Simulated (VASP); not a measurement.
# Ta2N (P-31m) in VASP: notebook

Ta2N is run at these levels: PBEsol; tasks: single point.

Program: VASP 6.6.1. These are calculated values, not measurements. Logs are shortened: lines on timing, memory, paths and dates and some standing lists are left out, and cuts for length are marked.

## 1. The cell of the first run

The structure is trigonal, space group P-31m (No. 162). The conventional cell has a = 5.264 Å, b = 5.264 Å, c = 5.060 Å, α = 90.00°, β = 90.00°, γ = 120.00°. Within 2.9 Å of Ta (site symmetry m) lie 3 N at 2.15 to 2.17 Å. N (site symmetry 32) has 6 Ta at 2.17 Å within 2.9 Å. N (site symmetry -3m) has 6 Ta at 2.15 Å within 2.9 Å.

## 2. Single point, PBEsol (strain +0.000 along x and y, +0.030 along z)

File INCAR:

```
SYSTEM = Ta2N
PREC = Accurate ; ENCUT = 520
EDIFF = 1E-6 ; ISMEAR = 0
SIGMA = 0.15 ; LREAL = .FALSE.
LASPH = .TRUE. ; NELM = 60
ALGO = Normal ; ISIF = 2
LWAVE = .FALSE. ; LCHARG = .FALSE.
GGA = PS ; NBANDS = 50
```

File KPOINTS:

```
regular mesh
0
G
  12 12 8
  0 0 0
```

File POSCAR:

```
Ta2N
1.0
    5.2640975754      0.0000000000      0.0000000000
   -2.6320487877      4.5588422283      0.0000000000
    0.0000000000      0.0000000000      5.0599804887
Ta N
6 3
Direct
    0.6668041018      0.6668041018      0.7527922856
    0.0000000000      0.3331958982      0.7527922856
    0.3331958982      0.0000000000      0.7527922856
    0.3331958982      0.3331958982      0.2472077144
    0.0000000000      0.6668041018      0.2472077144
    0.6668041018      0.0000000000      0.2472077144
    0.6666666667      0.3333333333      0.5000000000
    0.3333333333      0.6666666667      0.5000000000
    0.0000000000      0.0000000000      0.0000000000
```

Potentials or basis: VASP PAW PBE potentials, release 64 (Ta_pv, N).

On the command line:

```sh
$ cat potpaw_PBE.64/Ta_pv/POTCAR potpaw_PBE.64/N/POTCAR > POTCAR
$ mpirun -np 1 vasp_std > vasp.out
```

OUTCAR:

```text
SYSTEM = Ta2N
   PREC = Accurate
   ENCUT = 520
   EDIFF = 1E-6
   ISMEAR = 0
   LREAL = .FALSE.
   LASPH = .TRUE.
   NELM = 60
   ISIF = 2
   GGA = PS

 ion  position               nearest neighbor table
   1  0.667  0.667  0.753-   9 2.15   8 2.17   7 2.17   3 3.04   2 3.04   3 3.04   2 3.04   2 3.04
                             3 3.04   5 3.06   6 3.06   4 3.06   5 3.10   6 3.10   4 3.10
   2  0.000  0.333  0.753-   9 2.15   7 2.17   8 2.17   3 3.04   1 3.04   3 3.04   1 3.04   1 3.04
                             3 3.04   4 3.06   6 3.06   5 3.06   4 3.10   6 3.10   5 3.10
   3  0.333  0.000  0.753-   9 2.15   8 2.17   7 2.17   2 3.04   1 3.04   1 3.04   2 3.04   2 3.04
                             1 3.04   5 3.06   4 3.06   6 3.06   4 3.10   5 3.10   6 3.10
   4  0.333  0.333  0.247-   9 2.15   7 2.17   8 2.17   6 3.04   5 3.04   6 3.04   5 3.04   5 3.04
                             6 3.04   2 3.06   3 3.06   1 3.06   2 3.10   3 3.10   1 3.10
   5  0.000  0.667  0.247-   9 2.15   8 2.17   7 2.17   6 3.04   4 3.04   6 3.04   4 3.04   4 3.04
                             6 3.04   1 3.06   3 3.06   2 3.06   1 3.10   3 3.10   2 3.10
   6  0.667  0.000  0.247-   9 2.15   7 2.17   8 2.17   5 3.04   4 3.04   4 3.04   5 3.04   4 3.04
                             5 3.04   2 3.06   1 3.06   3 3.06   1 3.10   2 3.10   3 3.10
   7  0.667  0.333  0.500-   2 2.17   6 2.17   3 2.17   5 2.17   4 2.17   1 2.17
   8  0.333  0.667  0.500-   5 2.17   3 2.17   6 2.17   2 2.17   1 2.17   4 2.17
   9  0.000  0.000  0.000-   3 2.15   6 2.15   1 2.15   4 2.15   5 2.15   2 2.15

  LATTYP: Found a hexagonal cell.
 ALAT       =     5.2640975754
 C/A-ratio  =     0.9612246764

  Lattice vectors:

 A1 = (   5.2640975754,   0.0000000000,   0.0000000000)
 A2 = (  -2.6320487877,   4.5588422283,   0.0000000000)
 A3 = (   0.0000000000,   0.0000000000,   5.0599804887)

Analysis of symmetry for initial positions (statically):
=====================================================================
 Subroutine PRICEL returns:
 Original cell was already a primitive cell.

 Routine SETGRP: Setting up the symmetry group for a
 hexagonal supercell.

 Subroutine GETGRP returns: Found 12 space group operations
 (whereof 12 operations were pure point group operations)
 out of a pool of 24 trial point group operations.

The static configuration has the point symmetry D_3d.

Analysis of symmetry for dynamics (positions and initial velocities):
=====================================================================
 Subroutine PRICEL returns:
 Original cell was already a primitive cell.

 Routine SETGRP: Setting up the symmetry group for a
 hexagonal supercell.

 Subroutine GETGRP returns: Found 12 space group operations
 (whereof 12 operations were pure point group operations)
 out of a pool of 24 trial point group operations.

The dynamic configuration has the point symmetry D_3d.

 Subroutine INISYM returns: Found 12 space group operations
 (whereof 12 operations are pure point group operations),
 and found     1 'primitive' translations

----------------------------------------------------------------------------------------

                                     Primitive cell

  volume of cell :     121.4304

  direct lattice vectors                    reciprocal lattice vectors
     5.264097575  0.000000000  0.000000000     0.189966084  0.109676969  0.000000000
    -2.632048788  4.558842228  0.000000000     0.000000000  0.219353939  0.000000000
     0.000000000  0.000000000  5.059980489     0.000000000  0.000000000  0.197629221

  length of vectors
     5.264097575  5.264097575  5.059980489     0.219353939  0.219353939  0.197629221

  position of ions in fractional coordinates (direct lattice)
     0.666804102  0.666804102  0.752792286
     0.000000000  0.333195898  0.752792286
     0.333195898  0.000000000  0.752792286
     0.333195898  0.333195898  0.247207714
     0.000000000  0.666804102  0.247207714
     0.666804102  0.000000000  0.247207714
     0.666666667  0.333333333  0.500000000
     0.333333333  0.666666667  0.500000000
     0.000000000  0.000000000  0.000000000

  ion indices of the primitive-cell ions
   primitive index   ion index
                 1           1
                 2           2
                 3           3
                 4           4
                 5           5
                 6           6
                 7           7
                 8           8
                 9           9

----------------------------------------------------------------------------------------

 KPOINTS: regular mesh

Automatic generation of k-mesh.
 Grid dimensions read from file:
 generate k-points for:   12   12    8

 Generating k-lattice:

  Cartesian coordinates                     Fractional coordinates (reciprocal lattice)
     0.015830507  0.009139747  0.000000000     0.083333333  0.000000000  0.000000000
     0.000000000  0.018279495  0.000000000     0.000000000  0.083333333  0.000000000
     0.000000000  0.000000000  0.024703653     0.000000000  0.000000000  0.125000000

  Length of vectors
     0.018279495  0.018279495  0.024703653

  Shift w.r.t. Gamma in fractional coordinates (k-lattice)
     0.000000000  0.000000000  0.000000000

 Subroutine IBZKPT returns following result:
 ===========================================

 Found    131 irreducible k-points:

 Following reciprocal coordinates:
            Coordinates               Weight
  0.000000  0.000000  0.000000      1.000000
  0.083333 -0.000000  0.000000      6.000000
  0.166667  0.000000  0.000000      6.000000
  0.250000 -0.000000  0.000000      6.000000
  0.333333  0.000000  0.000000      6.000000
  0.416667 -0.000000  0.000000      6.000000
[... 16 lines left out ...]
  0.250000 -0.000000  0.125000     12.000000
  0.333333  0.000000  0.125000     12.000000
 [... further k-points ...]
   k-points           NKPTS =    131   k-points in BZ     NKDIM =    131   number of bands    NBANDS=     50
   number of dos      NEDOS =    301   number of ions     NIONS =      9
   total plane-waves  NPLWV =  64000
   dimension x,y,z NGX =    40 NGY =   40 NGZ =   40
   dimension x,y,z NGXF=    80 NGYF=   80 NGZF=   80
   ions per type =               6   3
   NGX,Y,Z   is equivalent  to a cutoff of  12.63, 12.63, 13.14 a.u.
   NGXF,Y,Z  is equivalent  to a cutoff of  25.26, 25.26, 26.28 a.u.
 SYSTEM =  Ta2N
   PREC   = accura    normal or accurate (medium, high low for compatibility)
   ISTART =      0    job   : 0-new  1-cont  2-samecut
   ICHARG =      2    charge: 1-file 2-atom 10-const
   ISPIN  =      1    spin polarized calculation?
   LNONCOLLINEAR =      F non collinear calculations
   LSORBIT =      F    spin-orbit coupling
   LASPH  =      T    aspherical Exc in radial PAW
   ENCUT  =  520.0 eV  38.22 Ry    6.18 a.u.   9.79  9.79  9.41*2*pi/ulx,y,z
   NELM   =     60;   NELMIN=  2; NELMDL= -5     # of ELM steps
   EDIFF  = 0.1E-05   stopping-criterion for ELM
   LREAL  =      F    real-space projection
   EDIFFG = 0.1E-04   stopping-criterion for IOM
   NSW    =      0    number of steps for IOM
   IBRION =     -1    ionic relax: 0-MD 1-quasi-New 2-CG
   NFREE  =      0    steps in history (QN), initial steepest desc. (CG)
   ISIF   =      2    stress and relaxation
   ISYM   =      2    0-nonsym 1-usesym 2-fastsym
   POTIM  = 0.5000    time-step for ionic-motion
   TEBEG  =    0.0;   TEEND  =   0.0 temperature during run
   PSTRESS=    0.0 pullay stress
   NELECT =      81.0000    total number of electrons
   NUPDOWN=      -1.0000    fix difference up-down
   EMIN   =  10.00;   EMAX   =-10.00  energy-range for DOS
   EFERMI =   0.00;   METHOD = LEGACY
   ISMEAR =     0;   SIGMA  =   0.15  broadening in eV -4-tet -1-fermi 0-gaus
   EFERMI_NEDOS =   21; number of points for ismear=-14 and -15
   IALGO  =     38    algorithm
   IMIX   =      4    mixing-type and parameters
     AMIX     =   0.40;   BMIX     =  1.00
     AMIX_MAG =   1.60;   BMIX_MAG =  1.00
  volume/ion in A,a.u.               =      13.49        91.05
  Fermi-wavevector in a.u.,A,eV,Ry     =   1.430411  2.703084 27.838534  2.046075
  Thomas-Fermi vector in A             =   2.550259
   LORBIT       =      0    0 simple, 1 ext, 2 COOP (PROOUT), +10 PAW based schemes
   GGA     = PS    functional components
   LHFCALC =     F    Hartree Fock is set to
   AEXX    =    0.0000 exact exchange contribution
   IVDW    =     0    specifies the selected vdW correction
   LEPSILON=     F    determine dielectric tensor
   LRPA    =     F    only Hartree local field effects (RPA)
 non-spin polarized calculation
 Gauss-broadening in eV      SIGMA  =   0.15
  energy-cutoff  :      520.00
  volume of cell :      121.43
 maximum number of plane-waves:      3289
   NGX = 19   NGY = 19   NGZ = 19

 number of electron      81.0000004 magnetization

 Free energy of the ion-electron system (eV)
  ---------------------------------------------------
  ext. energy  EPLUGINS =         0.00000000
  ---------------------------------------------------
  free energy    TOTEN  =      -110.41289143 eV

  energy without entropy =     -110.37642357  energy(sigma->0) =     -110.39465750

 E-fermi :   7.1855     XC(G=0): -13.0199

 val. band max:        7.1850502574   @ k =  -0.2500  -0.4167   0.1250
 cond. band min:       7.1983627512   @ k =   0.2500   0.0833   0.0000
 fundamental gap:      0.0133124939
 Fermi energy:         7.1854942770

 k-point     1 :       0.0000    0.0000    0.0000
  band No.  band energies     occupation
      1     -28.4576      2.00000
      2     -28.0973      2.00000
      3     -27.9549      2.00000
      4     -27.9549      2.00000
      5     -27.9404      2.00000
      6     -27.9404      2.00000
[... 42 lines left out ...]
     49      10.2510      0.00000
     50      10.5594      0.00000

 k-point     2 :       0.0833   -0.0000    0.0000
  band No.  band energies     occupation
      1     -28.4517      2.00000
      2     -28.1097      2.00000
      3     -27.9826      2.00000
      4     -27.9741      2.00000
      5     -27.9511      2.00000
      6     -27.9157      2.00000
[... 42 lines left out ...]
     49      10.3238      0.00000
     50      10.3628      0.00000

 k-point     3 :       0.1667    0.0000    0.0000
  band No.  band energies     occupation
      1     -28.4343      2.00000
      2     -28.1347      2.00000
      3     -28.0154      2.00000
      4     -27.9914      2.00000
      5     -27.9838      2.00000
      6     -27.8814      2.00000
[... 42 lines left out ...]
     49       9.9116      0.00000
     50      10.2786      0.00000

 k-point     4 :       0.2500   -0.0000    0.0000
  band No.  band energies     occupation
      1     -28.4070      2.00000
      2     -28.1581      2.00000
      3     -28.0318      2.00000
      4     -28.0172      2.00000
      5     -27.9936      2.00000
      6     -27.8768      2.00000
[... 999 lines left out ...]
 k-point    23 :       0.2500   -0.0000    0.1250
  band No.  band energies     occupation
      1     -28.3896      2.00000
      2     -28.1786      2.00000
      3     -28.0675      2.00000
      4     -28.0321      2.00000
      5     -27.9537      2.00000
      6     -27.8702      2.00000
[... 42 lines left out ...]
     49      10.0462      0.00000
     50      10.4489      0.00000

 k-point    24 :       0.3333    0.0000    0.1250
  band No.  band energies     occupation
      1     -28.3671      2.00000
      2     -28.1868      2.00000
      3     -28.0823      2.00000
      4     -28.0285      2.00000
      5     -27.9495      2.00000
      6     -27.9009      2.00000
[... 42 lines left out ...]
     49      10.0954      0.00000
     50      10.6302      0.00000

 [... further k-points ...]

------------------------ aborting loop because EDIFF is reached ----------------------------------------

  FORCE on cell =-STRESS in cart. coord.  units (eV):
  Direction    XX          YY          ZZ          XY          YZ          ZX
  --------------------------------------------------------------------------------------
  -------------------------------------------------------------------------------------
  Total       -4.1854199     -4.1854199     -9.9141587      0.0000000      0.0000000      0.0000000
  in kB      -55.2232903    -55.2232903   -130.8094481      0.0000000      0.0000000      0.0000000
  external PRESSURE =     -80.4186762 kB  Pullay stress =       0.0000000 kB

 VOLUME and BASIS-vectors are now :
 -----------------------------------------------------------------------------
  energy-cutoff  :      520.00
  volume of cell :      121.43
      direct lattice vectors                 reciprocal lattice vectors
     5.264097575  0.000000000  0.000000000     0.189966084  0.109676969  0.000000000
    -2.632048788  4.558842228  0.000000000     0.000000000  0.219353939  0.000000000
     0.000000000  0.000000000  5.059980489     0.000000000  0.000000000  0.197629221

 POSITION                                       TOTAL-FORCE (eV/Angst)
 -----------------------------------------------------------------------------------
      1.75506      3.03985      3.80911        -0.017670     -0.030605     -0.018832
     -0.87699      1.51899      3.80911        -0.017670      0.030605     -0.018832
      1.75398      0.00000      3.80911         0.035339     -0.000000     -0.018832
      0.87699      1.51899      1.25087         0.017670      0.030605      0.018832
     -1.75506      3.03985      1.25087         0.017670     -0.030605      0.018832
      3.51012      0.00000      1.25087        -0.035339     -0.000000      0.018832
      2.63205      1.51961      2.52999         0.000000     -0.000000      0.000000
     -0.00000      3.03923      2.52999        -0.000000     -0.000000      0.000000
      0.00000      0.00000      0.00000         0.000000     -0.000000      0.000000
 -----------------------------------------------------------------------------------
    total drift:                               -0.000000      0.000000     -0.000000

  FREE ENERGIE OF THE ION-ELECTRON SYSTEM (eV)
  ---------------------------------------------------
  free  energy   TOTEN  =      -110.4128914271 eV

  energy  without entropy=     -110.3764235657  energy(sigma->0) =     -110.39465750
```

Run time: 8.6 min. Hardware: 1 thread of Intel Xeon Platinum 8488C (Sapphire Rapids), shared host; peak memory 0.65 GiB.

Results:

| Item | Value |
| --- | --- |
| Free energy | -110.4129 eV |
| Pressure | -8.0 GPa |
| Largest force | 0.040 eV/Å |
| Band gap on the k mesh | zero (an odd number of electrons rules out a gap without spin polarisation) |

Forces on the atoms (eV/Å):
```
Ta  -0.018 -0.031 -0.019
Ta  -0.018  0.031 -0.019
Ta   0.035  0.000 -0.019
Ta   0.018  0.031  0.019
Ta   0.018 -0.031  0.019
Ta  -0.035  0.000  0.019
N    0.000  0.000  0.000
N    0.000  0.000  0.000
N    0.000  0.000  0.000
```

Levels at points of the mesh, in eV from the Fermi level:
| k point | band 39 | band 40 | band 41 | band 42 | band 43 | band 44 |
| --- | --- | --- | --- | --- | --- | --- |
| (0.00, 0.00, 0.00) | -0.51 | -0.41 | -0.41 | -0.09 | -0.09 | 0.93 |
| (0.50, 0.00, 0.00) | -1.38 | 0.29 | 0.66 | 0.70 | 0.76 | 1.96 |
| (0.00, 0.00, 0.50) | -1.27 | -1.27 | -1.08 | 0.67 | 0.67 | 0.75 |
| (0.50, 0.00, 0.50) | -1.20 | -0.79 | 0.01 | 0.17 | 0.24 | 0.71 |

Caveat: the cell differs from its parent crystal (strain +0.000 along x and y, +0.030 along z); the stress differs along the axes, from -13 to -6 GPa; the PAW data sets were made with another functional, which shifts forces and pressure a little; spin-orbit coupling is left out, which moves the levels of the heavy elements.

## 3. Single point, PBEsol (strain -0.030 along x and y, +0.015 along z)

File INCAR:

```
  PREC = Accurate
  ENCUT = 520
  EDIFF = 1E-7
  ISMEAR = 0
  SIGMA = 0.15
  LREAL = False
  LASPH = True
  NELM = 60
  ALGO = Normal
  ISIF = 2
  LWAVE = False
  LCHARG = True
  GGA = PS
  LELF = True
  LVHAR = True
  NBANDS = 50
```

File KPOINTS:

```
Automatic mesh
0
Gamma
  12 12 8
```

POSCAR, as its differences from that of step 2:

```diff
@@ -2,5 +2,5 @@
 1.0
-    5.2640975754      0.0000000000      0.0000000000
-   -2.6320487877      4.5588422283      0.0000000000
-    0.0000000000      0.0000000000      5.0599804887
+    5.1061746481      0.0000000000      0.0000000000
+   -2.5530873241      4.4220769614      0.0000000000
+    0.0000000000      0.0000000000      4.9862914524
 Ta N
```

Potentials or basis: VASP PAW PBE potentials, release 64 (Ta_pv, N).

On the command line:

```sh
$ cat potpaw_PBE.64/Ta_pv/POTCAR potpaw_PBE.64/N/POTCAR > POTCAR
$ mpirun -np 1 vasp_std > vasp.out
```

Wall time 10 min (1 thread of Intel Xeon Platinum 8488C (Sapphire Rapids), shared host); peak memory 0.62 GiB.

The run converged. Its results:

* Free energy: -110.1506 eV
* Pressure: 16.1 GPa
* Largest force: 0.189 eV/Å
* Band gap on the k mesh: zero (an odd number of electrons rules out a gap without spin polarisation)

Forces on the atoms (eV/Å):
```
Ta  -0.058 -0.101  0.148
Ta  -0.058  0.101  0.148
Ta   0.117  0.000  0.148
Ta   0.058  0.101 -0.148
Ta   0.058 -0.101 -0.148
Ta  -0.117  0.000 -0.148
N    0.000  0.000  0.000
N    0.000  0.000  0.000
N    0.000  0.000  0.000
```

Stress tensor (GPa, compression positive):
```
20.43  0.00  0.00
 0.00 20.43  0.00
 0.00  0.00  7.58
```

Levels at points of the mesh, in eV from the Fermi level:
```
           k point  band 37  band 38  band 39  band 40  band 41  band 42  band 43  band 44  band 45  band 46
(0.00, 0.00, 0.00)    -1.76    -1.31    -0.67    -0.45    -0.45    -0.12    -0.12     1.13     1.13     1.90
(0.50, 0.00, 0.00)    -2.13    -2.00    -1.45     0.27     0.61     0.68     0.73     2.19     2.26     2.50
(0.00, 0.00, 0.50)    -1.71    -1.71    -1.31    -1.31    -1.27     0.74     0.74     0.74     2.23     2.23
(0.50, 0.00, 0.50)    -2.32    -1.40    -1.33    -0.92     0.17     0.17     0.32     0.81     1.16     2.80
```

Caveat: the cell differs from its parent crystal (strain -0.030 along x and y, +0.015 along z); the stress differs along the axes, from 8 to 20 GPa; the PAW data sets were made with another functional, which shifts forces and pressure a little; spin-orbit coupling is left out, which moves the levels of the heavy elements.

(Part 1 of 2 ends here.)

The gap in the log of VASP goes by the Fermi energy; the results here count the filled bands.